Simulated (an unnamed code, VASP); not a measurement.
**Ta2N in VASP and in the unnamed code**

```
Ta N
1.0
     3.07826   -0.21548    0.00000
    -1.72574    2.77359    0.00000
     0.00000    0.00000    4.82393
Ta N
2 1
Direct
  0.66667 0.33333 0.74637
  0.33333 0.66667 0.25363
  0.00000 0.00000 0.00000
```

Change from the starting cell: engineering shear strain xy -0.1400, normal strain along z +0.0000.

Alike in both runs: task single point; functional PBEsol; k mesh 15 × 15 × 8; occupations gaussian, width 0.15 eV; no spin polarisation.

|  | VASP | unnamed code |
| --- | --- | --- |
| version | VASP 6.6.1 | unnamed code |
| potentials or method | VASP PAW PBE potentials, release 64 (Ta_pv, N) | scalar-relativistic, plane waves, PAW |
| plane-wave cutoff (eV) | 520 | 520 |
| valence electrons in the cell | 27 | 31 |

VASP gave:

| Quantity | Value |
| --- | --- |
| gap on the k mesh at the Fermi level (eV) | none |
| pressure (GPa) | 5.7 |
| traceless stress, the component that is largest in VASP (GPa) | 21.67 |
| rms of the force components (eV/Å) | 0.262 |

Task: Estimate the unnamed code's values.

Result: gap on the k mesh at the Fermi level (eV): none; pressure (GPa): 5.1; traceless stress, the component that is largest in VASP (GPa): 21.58; rms of the force components (eV/Å): 0.236.

VASP's potentials were made for PBE, not for PBEsol, and the unnamed code warns of the same on its side. Atom by atom the forces differ by 0.027 eV/Å (rms over components). A gap of «none» marks a metal or a gap that the smearing closes. With one functional, cell and mesh, what is left measures potentials, basis and numerics. VASP's potentials hold 27 valence electrons a cell and the unnamed code's 31, so a difference there can come from the potentials and not from the codes.

Neither program's run includes spin-orbit coupling.

Run times:

|  | VASP | unnamed code |
| --- | --- | --- |
| wall time | not given | 13 s |
| run on | 1 core | 2 threads |
| processor | Intel Xeon 6975P-C (Granite Rapids) | Intel Xeon 6975P-C (Granite Rapids) |
| launch command | `mpirun -np 1 vasp_std > vasp.out` | `dft run input.yaml --threads 2 --pin off --max-ram 4096MiB --backend cpu --events-out ev --progress --plain --runs-dir out` |

Each run was timed once on a shared host, so it is rough. A run may also have computed things that aren't shown. The unnamed code was a development build.
